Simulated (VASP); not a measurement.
# Ga8HN8 (a cell with a defect) in VASP: single point with PBE

Aim: the single point of Ga8HN8 (a cell with a defect) with PBE.

Everything below comes from runs of VASP 6.6.1. Logs are shortened: lines on timing, memory, paths and dates and some standing lists are left out, and cuts for length are marked.

**1. The cell of the first run**

The cell holds a defect, 17 atoms: a = 6.433 Å, b = 6.433 Å, c = 6.433 Å, α = 60.00°, β = 60.00°, γ = 60.00°.

**2. Single point, PBE**

INCAR

```
SYSTEM = Ga8HN8
  PREC = Accurate
  ENCUT = 520
  EDIFF = 1E-6
  ISMEAR = 0
  SIGMA = 0.02
  LREAL = Auto
  LASPH = .True.
  NELM = 60
  ALGO = Normal
  ISIF = 2
  LWAVE = .False.
  LCHARG = .False.
  GGA = PE
  NELECT = 144.0
  NBANDS = 86
```

KPOINTS

```
Automatic mesh
0
Gamma
  3 3 3
  0 0 0
```

POSCAR

```
Ga8HN8
1.0
    4.5484769843      0.0000000000      4.5484769843
    0.0000000000     -4.5484769843      4.5484769843
    4.5484769843     -4.5484769843      0.0000000000
Ga N H
8 8 1
Direct
    0.0092997063      0.4991704933      0.5026468218
    0.0090497325      0.0090448957      0.4909604924
    0.5086279447      0.5086228881      0.4911506660
    0.4991755499      0.0092946496      0.5026468218
    0.0094000696      0.4991864327      0.9888342879
    0.0016663820      0.0016615452      0.9983397774
    0.4693245689      0.4693197322      1.0305387971
    0.4991913794      0.0093951228      0.9888341780
    0.1098594105      0.6268333356      0.1316726460
    0.1284545359      0.1284496991      0.1176968691
    0.6343145211      0.6343096843      0.0800287659
    0.6268382823      0.1098544638      0.1316725361
    0.1409687247      0.6341214894      0.6124553361
    0.1284487098      0.1284438730      0.6254194557
    0.6343560735      0.6343512367      0.6515073090
    0.6341265461      0.1409636681      0.6124553361
    0.6669206001      0.6669157633      0.8332008743
```

Potentials or basis: VASP PAW PBE potentials, release 64 (Ga_d, N, H).

On the command line:

```
$ cat potpaw_PBE.64/Ga_d/POTCAR potpaw_PBE.64/N/POTCAR potpaw_PBE.64/H/POTCAR > POTCAR
$ mpirun -np 1 vasp_std > vasp.out
```

OUTCAR:

```text
SYSTEM = Ga8HN8
   PREC = Accurate
   ENCUT = 520
   EDIFF = 1E-6
   ISMEAR = 0
   LREAL = Auto
   LASPH = .True.
   NELM = 60
   ISIF = 2
   GGA = PE
   NELECT = 144.0

 ion  position               nearest neighbor table
   1  0.009  0.499  0.503-  14 1.95   9 1.95  15 1.98  13 1.98
   2  0.009  0.009  0.491-  14 1.96  10 1.96  16 1.97  13 1.97
   3  0.509  0.509  0.491-  13 1.93  16 1.93  11 2.16  15 2.17
   4  0.499  0.009  0.503-  14 1.95  12 1.95  15 1.98  16 1.98
   5  0.009  0.499  0.989-  10 1.95   9 1.95  13 1.98  11 1.98
   6  0.002  0.002  0.998-  14 1.96  10 1.96  12 1.97   9 1.97
   7  0.469  0.469  0.031-  17 1.80   9 1.90  12 1.90  15 2.04  11 2.04
   8  0.499  0.009  0.989-  10 1.95  12 1.95  16 1.98  11 1.98
   9  0.110  0.627  0.132-   7 1.90   5 1.95   1 1.95   6 1.97
  10  0.128  0.128  0.118-   5 1.95   8 1.95   6 1.96   2 1.96
  11  0.634  0.634  0.080-   8 1.98   5 1.98   7 2.04   3 2.16
  12  0.627  0.110  0.132-   7 1.90   8 1.95   4 1.95   6 1.97
  13  0.141  0.634  0.612-   3 1.93   2 1.97   5 1.98   1 1.98
  14  0.128  0.128  0.625-   1 1.95   4 1.95   6 1.96   2 1.96
  15  0.634  0.634  0.652-   4 1.98   1 1.98   7 2.04   3 2.17
  16  0.634  0.141  0.612-   3 1.93   2 1.97   8 1.98   4 1.98
  17  0.667  0.667  0.833-   7 1.80

  LATTYP: Found a face centered cubic cell.
 ALAT       =     9.0969539686

  Lattice vectors:

 A1 = (   4.5484769843,   0.0000000000,   4.5484769843)
 A2 = (   0.0000000000,  -4.5484769843,   4.5484769843)
 A3 = (   4.5484769843,  -4.5484769843,   0.0000000000)

Analysis of symmetry for initial positions (statically):
=====================================================================
 Subroutine PRICEL returns:
 Original cell was already a primitive cell.

 Routine SETGRP: Setting up the symmetry group for a
 face centered cubic supercell.

 Subroutine GETGRP returns: Found  2 space group operations
 (whereof  2 operations were pure point group operations)
 out of a pool of 48 trial point group operations.

The static configuration has the point symmetry C_1h.

Analysis of symmetry for dynamics (positions and initial velocities):
=====================================================================
 Subroutine PRICEL returns:
 Original cell was already a primitive cell.

 Routine SETGRP: Setting up the symmetry group for a
 face centered cubic supercell.

 Subroutine GETGRP returns: Found  2 space group operations
 (whereof  2 operations were pure point group operations)
 out of a pool of 48 trial point group operations.
[... 121 lines left out ...]
   NFREE  =      0    steps in history (QN), initial steepest desc. (CG)
   ISIF   =      2    stress and relaxation
   ISYM   =      2    0-nonsym 1-usesym 2-fastsym
   POTIM  = 0.5000    time-step for ionic-motion
   TEBEG  =    0.0;   TEEND  =   0.0 temperature during run
   PSTRESS=    0.0 pullay stress
   NELECT =     144.0000    total number of electrons
   NUPDOWN=      -1.0000    fix difference up-down
   EMIN   =  10.00;   EMAX   =-10.00  energy-range for DOS
   EFERMI =   0.00;   METHOD = LEGACY
   ISMEAR =     0;   SIGMA  =   0.02  broadening in eV -4-tet -1-fermi 0-gaus
   EFERMI_NEDOS =   21; number of points for ismear=-14 and -15
   IALGO  =     38    algorithm
   IMIX   =      4    mixing-type and parameters
     AMIX     =   0.40;   BMIX     =  1.00
     AMIX_MAG =   1.60;   BMIX_MAG =  1.00
  volume/ion in A,a.u.               =      11.07        74.71
  Fermi-wavevector in a.u.,A,eV,Ry     =   1.497337  2.829557 30.504523  2.242019
  Thomas-Fermi vector in A             =   2.609238
   LORBIT       =      0    0 simple, 1 ext, 2 COOP (PROOUT), +10 PAW based schemes
   GGA     = PE    functional components
   LHFCALC =     F    Hartree Fock is set to
   AEXX    =    0.0000 exact exchange contribution
   IVDW    =     0    specifies the selected vdW correction
   LEPSILON=     F    determine dielectric tensor
   LRPA    =     F    only Hartree local field effects (RPA)
 non-spin polarized calculation
 Gauss-broadening in eV      SIGMA  =   0.02
  energy-cutoff  :      520.00
  volume of cell :      188.20
 maximum number of plane-waves:      5066
   NGX = 23   NGY = 23   NGZ = 23

 number of electron     143.9999936 magnetization

 Free energy of the ion-electron system (eV)
  ---------------------------------------------------
  ext. energy  EPLUGINS =         0.00000000
  ---------------------------------------------------
  free energy    TOTEN  =      -104.83940806 eV

  energy without entropy =     -104.83940806  energy(sigma->0) =     -104.83940806

 E-fermi :   5.1279     XC(G=0): -11.5214

 val. band max:        5.0084463640   @ k =   0.0000   0.0000   0.0000
 cond. band min:       6.3791622703   @ k =   0.0000   0.0000   0.0000
 fundamental gap:      1.3707159062
 Fermi energy:         5.1279291040

 k-point     1 :       0.0000    0.0000    0.0000
  band No.  band energies     occupation
      1     -11.0253      2.00000
      2     -10.1362      2.00000
      3      -9.9533      2.00000
      4      -9.9285      2.00000
      5      -9.7951      2.00000
      6      -9.7506      2.00000
[... 859 lines left out ...]
     83      12.3684      0.00000
     84      12.4918      0.00000
 [bands above 84 left out]

------------------------ aborting loop because EDIFF is reached ----------------------------------------

  FORCE on cell =-STRESS in cart. coord.  units (eV):
  Direction    XX          YY          ZZ          XY          YZ          ZX
  --------------------------------------------------------------------------------------
  -------------------------------------------------------------------------------------
  Total       -8.7989425     -8.7989425     -5.5525683      4.0596210     -0.0055145      0.0055138
  in kB      -74.9053889    -74.9053889    -47.2690083     34.5595493     -0.0469451      0.0469387
  external PRESSURE =     -65.6932621 kB  Pullay stress =       0.0000000 kB

 VOLUME and BASIS-vectors are now :
 -----------------------------------------------------------------------------
  energy-cutoff  :      520.00
  volume of cell :      188.20
      direct lattice vectors                 reciprocal lattice vectors
     4.548476984  0.000000000  4.548476984     0.109926906  0.109926906  0.109926906
     0.000000000 -4.548476984  4.548476984    -0.109926906 -0.109926906  0.109926906
     4.548476984 -4.548476984  0.000000000     0.109926906 -0.109926906 -0.109926906

 POSITION                                       TOTAL-FORCE (eV/Angst)
 -----------------------------------------------------------------------------------
      2.32858     -4.55674      2.31277         0.008025      0.012329      0.005860
      2.27428     -2.27426      0.08230        -0.000681      0.000681     -0.002188
      4.54747     -4.54745      4.62694         0.001901     -0.001901     -0.013191
      4.55677     -2.32855      2.31276        -0.012329     -0.008025      0.005860
      4.54045     -6.76823      2.31329         0.009845      0.005512      0.000048
      4.54851     -4.54848      0.01514         0.000777     -0.000777     -0.001732
[... 9 lines left out ...]
      5.67005     -3.42691      3.52548         0.003317      0.004128      0.001448
      6.82327     -6.82325      6.06692        -0.001298      0.001298      0.002762
 -----------------------------------------------------------------------------------
    total drift:                               -0.071301     -0.071193     -0.000034

  FREE ENERGIE OF THE ION-ELECTRON SYSTEM (eV)
  ---------------------------------------------------
  free  energy   TOTEN  =      -104.8394080649 eV

  energy  without entropy=     -104.8394080649  energy(sigma->0) =     -104.83940806
```

stdout:

```text
POSCAR found type information on POSCAR GaN H
 POSCAR found :  3 types and      17 ions
 scaLAPACK will be used
 LDA part: xc-table for (Slater+PW92), standard interpolation
 POSCAR, INCAR and KPOINTS ok, starting setup
 FFT: planning ... GRIDC
 FFT: planning ... GRID_SOFT
 FFT: planning ... GRID
 WAVECAR not read
 entering main loop
 the old and the new charge density differ
 old charge density:   145.00000 new  143.99999
    0.208E+01
```

Run time: 7 min. Hardware: 1 thread of Intel Xeon Platinum 8488C (Sapphire Rapids), shared host; peak memory 0.37 GiB.

What came out:

```yaml
Free_energy: -104.8394 eV
Largest_force: 0.036 eV/Å
```

Forces in eV/Å, atoms in the order of the input:
```
Ga   0.008  0.012  0.006
Ga  -0.001  0.001 -0.002
Ga   0.002 -0.002 -0.013
Ga  -0.012 -0.008  0.006
Ga   0.010  0.006  0.000
Ga   0.001 -0.001 -0.002
Ga   0.004 -0.004 -0.035
Ga  -0.006 -0.010  0.000
N    0.004  0.004  0.006
N    0.000  0.000  0.002
N   -0.003  0.003  0.012
N   -0.004 -0.004  0.006
N   -0.004 -0.003  0.001
N    0.000  0.000  0.000
N   -0.001  0.001  0.009
N    0.003  0.004  0.001
H   -0.001  0.001  0.003
```

Levels at points of the mesh, in eV from the Fermi level:
```
           k point  band 68  band 69  band 70  band 71  band 72  band 73  band 74  band 75  band 76  band 77
(0.00, 0.00, 0.00)    -0.96    -0.94    -0.19    -0.15    -0.12     1.25     2.65     3.04     3.54     3.67
```

Caveat: the cell carries a net charge on a neutralising background, which shifts energy and pressure; the cell is charged against a uniform background, so pressure and absolute levels hang on convention.
